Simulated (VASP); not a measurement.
# Co4Si8H (a cell with a defect) in VASP: notebook, part 2 of 2

VASP 6.6.1. The steps go on from the part before.

## Step 4: Single point, PBE

INCAR

```
SYSTEM = Co4Si8H
PREC = Accurate
ENCUT = 520
EDIFF = 1E-7
ISMEAR = 1
SIGMA = 0.1
LREAL = .False.
LASPH = .True.
NELM = 100
ALGO = Normal
ISIF = 2
LWAVE = .False.
LCHARG = .False.
GGA = PE
NBANDS = 46
```

KPOINTS

```
Automatic mesh
0
Gamma
  3 3 3
  0 0 0
```

POSCAR

```
Co4Si8H
1.0
    5.3602887400      0.0000000000      0.0000000000
    0.0000000000      5.3602887400      0.0000000000
    0.0000000000      0.0000000000      5.3602887400
Co Si H
4 8 1
Direct
   -0.0039406459     -0.0005139649     -0.0000208944
   -0.0326486144      0.4995064874      0.5000517939
    0.4864487953     -0.0004900855      0.4999975057
    0.4864325648      0.4995008907      0.0000360055
    0.2356354408      0.2512715388      0.7481753679
    0.2355817123      0.7476334195      0.2518271059
    0.7357062635      0.2385550596      0.2391042838
    0.7356881674      0.7604409385      0.7609875508
    0.2353199727      0.2513795553      0.2518759838
    0.2353906779      0.7476927446      0.7481720099
    0.7354042275      0.2385405082      0.7610412793
    0.7353963921      0.7604993309      0.2390804045
    0.6930710602      0.4995861473      0.5003685678
```

Launch:

```bash
cat potpaw_PBE.64/Co/POTCAR potpaw_PBE.64/Si/POTCAR potpaw_PBE.64/H/POTCAR > POTCAR
mpirun -np 1 vasp_std > vasp.out
```

It took 1.7 min on 1 thread of AMD EPYC 9R45 (Zen 5), shared host; peak memory 0.24 GiB.

Results (log left out):

```
Free energy            : -79.7333 eV
Pressure               : 2.9 GPa
Largest force          : 0.071 eV/Å
Band gap on the k mesh : zero (an odd number of electrons rules out a gap without spin polarisation)
```

Forces on the atoms (eV/Å):
```
Co   0.007  0.001  0.003
Co   0.071  0.000 -0.001
Co   0.000  0.000  0.000
Co   0.001 -0.001  0.001
Si   0.000  0.003 -0.001
Si   0.001 -0.001  0.002
Si  -0.014 -0.003 -0.004
Si  -0.015  0.004  0.003
Si   0.008  0.001  0.001
Si   0.006 -0.002 -0.001
Si  -0.007 -0.004  0.002
Si  -0.006  0.003 -0.004
H   -0.052 -0.001 -0.002
```

Stress tensor (GPa, compression positive):
```
 1.01 -0.01 -0.02
-0.01  3.78  0.04
-0.02  0.04  3.78
```

Levels at points of the mesh, in eV from the Fermi level:
| k point | band 33 | band 34 | band 35 | band 36 | band 37 | band 38 |
| --- | --- | --- | --- | --- | --- | --- |
| (0.00, 0.00, 0.00) | -1.52 | 0.41 | 1.21 | 1.21 | 1.28 | 1.30 |

Caveat: the k points lie up to 0.39 Å⁻¹ apart, too coarse for converged energies and pressures of a metal; the run has no spin polarisation. Spin polarisation is off, so any magnetic state and its effect on volume and gap are missing.

## Step 5: Single point, PBE

INCAR

```
  PREC = Accurate
  ENCUT = 520
  EDIFF = 1E-7
  ISMEAR = 1
  SIGMA = 0.1
  LREAL = False
  LASPH = True
  NELM = 100
  ALGO = Normal
  ISIF = 2
  LWAVE = False
  LCHARG = True
  GGA = PE
  LELF = True
  LVHAR = True
  NBANDS = 46
```

KPOINTS

```
Automatic mesh
0
Gamma
  3 3 3
```

POSCAR

```
Co4Si8H
1.0
    5.3602887400      0.0000000000      0.0000000000
    0.0000000000      5.3602887400      0.0000000000
    0.0000000000      0.0000000000      5.3602887400
Co Si H
4 8 1
Direct
   -0.0072867343     -0.0079534895      0.0053181837
   -0.0073565067      0.4925667493      0.4956662092
    0.4927102117     -0.0084545819      0.4957561297
    0.4925988371      0.4917419803     -0.0231996831
    0.2310179656      0.2304804946      0.7444875068
    0.2451505999      0.7401086383      0.2448480042
    0.7414507301      0.2437359373      0.2451181389
    0.7530280915      0.7521141482      0.7450781467
    0.2438969360      0.2441833012      0.2451166465
    0.2323427077      0.7524950979      0.7450182618
    0.7543901450      0.2309526707      0.7446585797
    0.7402224381      0.7405067511      0.2449006133
    0.4920966254      0.4759874185      0.7026503949
```

Launch:

```bash
cat potpaw_PBE.64/Co/POTCAR potpaw_PBE.64/Si/POTCAR potpaw_PBE.64/H/POTCAR > POTCAR
mpirun -np 1 vasp_std > vasp.out
```

Run time: 1.7 min. Hardware: 1 thread of AMD EPYC 9R45 (Zen 5), shared host; peak memory 0.24 GiB.

Results (log left out):

```yaml
Free_energy: -79.7285 eV
Pressure: 2.9 GPa
Largest_force: 0.117 eV/Å
Band_gap_on_the_k_mesh: zero (an odd number of electrons rules out a gap without spin polarisation)
```

Forces on the atoms (eV/Å):
```
Co  -0.001 -0.005  0.011
Co   0.002 -0.011  0.006
Co  -0.001 -0.002  0.007
Co   0.001 -0.013  0.067
Si  -0.002 -0.022 -0.005
Si  -0.001 -0.004 -0.009
Si  -0.002 -0.001 -0.010
Si   0.015  0.010 -0.001
Si   0.002 -0.014 -0.009
Si  -0.015  0.000  0.001
Si  -0.001 -0.033 -0.009
Si   0.000 -0.015 -0.010
H    0.005  0.111 -0.039
```

Stress tensor (GPa, compression positive):
```
 3.88 -0.01 -0.10
-0.01  3.75  0.25
-0.10  0.25  0.98
```

Levels at points of the mesh, in eV from the Fermi level:
```
           k point  band 33  band 34  band 35  band 36  band 37  band 38
(0.00, 0.00, 0.00)    -1.52     0.41     1.20     1.21     1.30     1.30
```

Caveat: the k points lie up to 0.39 Å⁻¹ apart, too coarse for converged energies and pressures of a metal; the run has no spin polarisation. Spin polarisation is off, so any magnetic state and its effect on volume and gap are missing.

## Step 6: Single point, PBE

INCAR, as its differences from that of step 5:

```diff
@@ -2,3 +2,3 @@
   ENCUT = 520
-  EDIFF = 1E-7
+  EDIFF = 1E-6
   ISMEAR = 1
```

KPOINTS

```
regular mesh
0
Gamma
  3 3 3
```

POSCAR

```
Co4Si8H
1.0
    5.3602887400      0.0000000000      0.0000000000
    0.0000000000      5.3602887400      0.0000000000
    0.0000000000      0.0000000000      5.3602887400
Co Si H
4 8 1
Direct
   -0.0240604576     -0.0033369471     -0.0055875721
   -0.0242574619      0.5062561238      0.4940246932
    0.4757517969     -0.0032399374      0.4934530822
    0.4758728725      0.4779175384     -0.0063550681
    0.2142114083      0.2456688555      0.7327299313
    0.2282416227      0.7457379992      0.2422199741
    0.7362485850      0.2460734979      0.2542154100
    0.7246426803      0.7459870529      0.7459943287
    0.2153758978      0.2461956928      0.2541657859
    0.2269972867      0.7459864933      0.7457316562
    0.7373341608      0.2455227813      0.7325752754
    0.7233981578      0.7458031076      0.2420738999
    0.4760570043      0.2036175760      0.9796175644
```

Potentials or basis: VASP PAW PBE potentials, release 64 (Co, Si, H).

Launch:

```bash
cat potpaw_PBE.64/Co/POTCAR potpaw_PBE.64/Si/POTCAR potpaw_PBE.64/H/POTCAR > POTCAR
mpirun -np 1 vasp_std > vasp.out
```

OUTCAR:

```text
PREC = Accurate
   ENCUT = 520
   EDIFF = 1E-6
   ISMEAR = 1
   LREAL = False
   LASPH = True
   NELM = 100
   ISIF = 2
   GGA = PE

 ion  position               nearest neighbor table
   1  0.976  0.997  0.994-   9 2.32   7 2.32   5 2.32  11 2.32   8 2.32  10 2.32   6 2.32  12 2.32

   2  0.976  0.506  0.494-  11 2.29   5 2.29   7 2.29   9 2.29  10 2.30   8 2.30   6 2.30  12 2.30

   3  0.476  0.997  0.493-   7 2.32   9 2.32   6 2.32  11 2.32  12 2.32   5 2.32  10 2.33   8 2.33
[... 4 lines left out ...]
                            10 2.68   9 2.80  11 2.80
[... 915 lines left out ...]
  energy-cutoff  :      520.00
  volume of cell :      154.02
      direct lattice vectors                 reciprocal lattice vectors
     5.360288740  0.000000000  0.000000000     0.186557114  0.000000000  0.000000000
     0.000000000  5.360288740  0.000000000     0.000000000  0.186557114  0.000000000
     0.000000000  0.000000000  5.360288740     0.000000000  0.000000000  0.186557114

 POSITION                                       TOTAL-FORCE (eV/Angst)
 -----------------------------------------------------------------------------------
      5.23132      5.34240      5.33034        -0.005289      0.006246     -0.008970
      5.23026      2.71368      2.64812         0.000137      0.012427     -0.011257
      2.55017      5.34292      2.64505         0.003465      0.004808     -0.003009
      2.55082      2.56178      5.32622        -0.001317      0.052988     -0.013014
      1.14823      1.31686      3.92764         0.002949     -0.013233     -0.027966
      1.22344      3.99737      1.29837        -0.000454     -0.001113     -0.006698
      3.94651      1.31903      1.36267         0.014015     -0.007060      0.009726
      3.88429      3.99871      3.99875        -0.007227      0.000492     -0.014510
      1.15448      1.31968      1.36240        -0.012889     -0.009560      0.009291
      1.21677      3.99870      3.99734         0.007069     -0.000861     -0.004955
      3.95232      1.31607      3.92681         0.001323     -0.010129     -0.025279
      3.87762      3.99772      1.29759         0.000253     -0.001699     -0.001293
      2.55180      1.09145      5.25103        -0.002035     -0.033304      0.097934
 -----------------------------------------------------------------------------------
    total drift:                                0.000018      0.000167      0.000014

  FREE ENERGIE OF THE ION-ELECTRON SYSTEM (eV)
  ---------------------------------------------------
  free  energy   TOTEN  =       -79.7295309958 eV

  energy  without entropy=      -79.7244208170  energy(sigma->0) =      -79.72782760
```

OSZICAR:

```text
N       E                     dE             d eps       ncg     rms          rms(c)
DAV:   1     0.469048830268E+03    0.46905E+03   -0.27873E+04  1288   0.152E+03
DAV:   2    -0.385733449940E+02   -0.50762E+03   -0.48709E+03  1294   0.357E+02
DAV:   3    -0.833068399212E+02   -0.44733E+02   -0.42551E+02  1484   0.120E+02
[... 11 lines left out ...]
DAV:  15    -0.797295770607E+02    0.32152E-03   -0.12121E-03  1836   0.694E-01    0.129E-01
DAV:  16    -0.797295203296E+02    0.56731E-04   -0.29030E-04  1862   0.199E-01    0.497E-02
DAV:  17    -0.797295307632E+02   -0.10434E-04   -0.64539E-05  1852   0.824E-02    0.167E-02
DAV:  18    -0.797295308897E+02   -0.12644E-06   -0.14060E-05  1550   0.421E-02    0.480E-03
DAV:  19    -0.797295309958E+02   -0.10614E-06   -0.13829E-06   972   0.178E-02
   1 F= -.79729531E+02 E0= -.79727828E+02  d E =-.511018E-02
```

Run time: 91 s. Hardware: 1 thread of AMD EPYC 9R45 (Zen 5), shared host; peak memory 0.24 GiB.

Results:

| Property | Result |
| --- | --- |
| Free energy | -79.7295 eV |
| Pressure | 2.9 GPa |
| Largest force | 0.103 eV/Å |
| Band gap on the k mesh | zero (an odd number of electrons rules out a gap without spin polarisation) |

Forces in eV/Å, atoms in the order of the input:
```
Co  -0.005  0.006 -0.009
Co   0.000  0.012 -0.011
Co   0.003  0.005 -0.003
Co  -0.001  0.053 -0.013
Si   0.003 -0.013 -0.028
Si   0.000 -0.001 -0.007
Si   0.014 -0.007  0.010
Si  -0.007  0.000 -0.015
Si  -0.013 -0.010  0.009
Si   0.007 -0.001 -0.005
Si   0.001 -0.010 -0.025
Si   0.000 -0.002 -0.001
H   -0.002 -0.033  0.098
```

Caveat: the k points lie up to 0.39 Å⁻¹ apart, too coarse for converged energies and pressures of a metal; the run has no spin polarisation. Spin polarisation is off, so any magnetic state and its effect on volume and gap are missing.

## Step 7: Single point, PBE

INCAR

```
SYSTEM = Co4Si8H
ALGO     = Normal         ! electronic algorithm
EDIFF    = 1E-7           ! SCF threshold, eV
ENCUT    = 520            ! plane-wave cutoff, eV
GGA      = PE             ! functional
ISIF     = 2              ! what is computed and relaxed
ISMEAR   = 1              ! smearing method
LASPH    = .TRUE.         ! aspherical terms in the spheres
LCHARG   = .FALSE.        ! write CHGCAR
LREAL    = .FALSE.        ! projectors in reciprocal space
LWAVE    = .FALSE.        ! write WAVECAR
NBANDS   = 46             ! bands
NELM     = 100            ! most SCF steps
PREC     = Accurate       ! precision mode
SIGMA    = 0.1            ! smearing width, eV
```

KPOINTS

```
k-points
0
G
  3 3 3
  0 0 0
```

POSCAR

```
Co4Si8H
1.0
    5.3602887400      0.0000000000      0.0000000000
    0.0000000000      5.3602887400      0.0000000000
    0.0000000000      0.0000000000      5.3602887400
Co Si H
4 8 1
Direct
    0.0009732685      0.0025422138      0.0030475970
   -0.0273808011      0.5025427044      0.5030680493
    0.4820346674      0.0025188942      0.5030566693
    0.4819510898      0.5025277799      0.0030543131
    0.2330749444      0.2633734988      0.7421350216
    0.2330406179      0.7416432571      0.2639260810
    0.7329483896      0.2506905999      0.2512623975
    0.7329733883      0.7542214974      0.7548630673
    0.2329880088      0.2634604344      0.2639686160
    0.2330255068      0.7417081790      0.7421529311
    0.7328916763      0.2508571954      0.7548548588
    0.7328829081      0.7543752205      0.2512668749
    0.2751857356      0.0025910918      1.0029233985
```

Launch:

```bash
cat potpaw_PBE.64/Co/POTCAR potpaw_PBE.64/Si/POTCAR potpaw_PBE.64/H/POTCAR > POTCAR
mpirun -np 1 vasp_std > vasp.out
```

Wall time 97 s (1 thread of AMD EPYC 9R45 (Zen 5), shared host); peak memory 0.24 GiB.

It converged, with:

* Free energy: -79.7333 eV
* Pressure: 2.9 GPa
* Largest force: 0.076 eV/Å
* Band gap on the k mesh: zero (an odd number of electrons rules out a gap without spin polarisation)

Forces in eV/Å, atoms in the order of the input:
```
Co  -0.076  0.000  0.001
Co  -0.014  0.000 -0.001
Co   0.003  0.001 -0.001
Co   0.006  0.001  0.002
Si   0.002  0.010 -0.008
Si   0.003 -0.009  0.008
Si   0.002 -0.001 -0.002
Si   0.001  0.006  0.002
Si   0.004  0.008  0.007
Si   0.003 -0.010 -0.008
Si   0.004 -0.006  0.002
Si   0.004  0.001 -0.002
H    0.058  0.000  0.001
```

Stress tensor (GPa, compression positive):
```
 1.02  0.00 -0.04
 0.00  3.77  0.01
-0.04  0.01  3.78
```

Levels at points of the mesh, in eV from the Fermi level:
| k point | band 31 | band 32 | band 33 | band 34 | band 35 | band 36 | band 37 | band 38 | band 39 | band 40 |
| --- | --- | --- | --- | --- | --- | --- | --- | --- | --- | --- |
| (0.00, 0.00, 0.00) | -1.77 | -1.57 | -1.52 | 0.41 | 1.21 | 1.21 | 1.28 | 1.30 | 2.40 | 2.65 |

Caveat: the k points lie up to 0.39 Å⁻¹ apart, too coarse for converged energies and pressures of a metal; the run has no spin polarisation. Spin polarisation is off, so any magnetic state and its effect on volume and gap are missing.

## Step 8: Summary

| cell | gap on the mesh (eV) | pressure (GPa) | largest force (eV/Å) |
| --- | --- | --- | --- |
| as given, atomic positions A | none | 2.9 | 0.08 |
| as given, atomic positions B | none | 2.9 | 0.12 |
| as given, atomic positions C | none | 2.9 | 0.10 |

Alike in all rows: task single point; level PBE; potentials or basis VASP PAW PBE potentials, release 64 (Co, Si, H); no spin polarisation; k mesh 3 × 3 × 3; cutoff (eV) 520; smearing methfessel-paxton 0.1 eV.

Caveats: all runs use coarse meshes; the run has no spin polarisation.

Total energies depend on the potentials used, so only differences within one code and one set of settings carry meaning.
